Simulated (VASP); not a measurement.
RbAg4, 5 atoms in the cell. It takes space group P6/mmm (No. 191, hexagonal). Conventional cell: a = 6.169 Å, b = 6.169 Å, c = 6.636 Å, α = 90.00°, β = 90.00°, γ = 120.00°. Rb (site symmetry 6/mmm) has 8 Ag at 3.08 to 3.32 Å within 4.1 Å. Within 4.1 Å of Ag (site symmetry mmm) lie 2 Rb at 3.08 Å and 4 Ag at 3.08 Å. Within 4.6 Å of Ag (site symmetry 6/mmm) lie 2 Rb at 3.32 Å and 12 Ag at 4.53 Å. The cell was generated, and may not be a known phase.

| Item | Value |
| --- | --- |
| Program | VASP 6.6.1 |
| Task | single point |
| Functional | PBE |
| Potentials or basis | VASP PAW PBE potentials, release 64 (Rb_sv, Ag) |
| Cutoff | 500 eV |
| k mesh | 4 × 4 × 3 |
| Occupations | gaussian, width 0.2 eV |
| Spin | no spin polarisation |
| Dipole correction | no |
| Further INCAR settings | ALGO = Normal; EDIFF = 1e-06; NBANDS = 34 |

Potentials or basis: VASP PAW PBE potentials, release 64 (Rb_sv, Ag).

Command:

```console
$ cat potpaw_PBE.64/Rb_sv/POTCAR potpaw_PBE.64/Ag/POTCAR > POTCAR
$ mpirun -np 1 vasp_std > vasp.out
```

Hardware: 1 thread of Intel Xeon 8481C, with other jobs on the host.

Q: Estimate the wall time of this run.

A: Wall time 94 s on 1 thread of Intel Xeon 8481C, on a shared host, peak memory 0.33 GiB. Counts: scf iterations 15, k points 8.
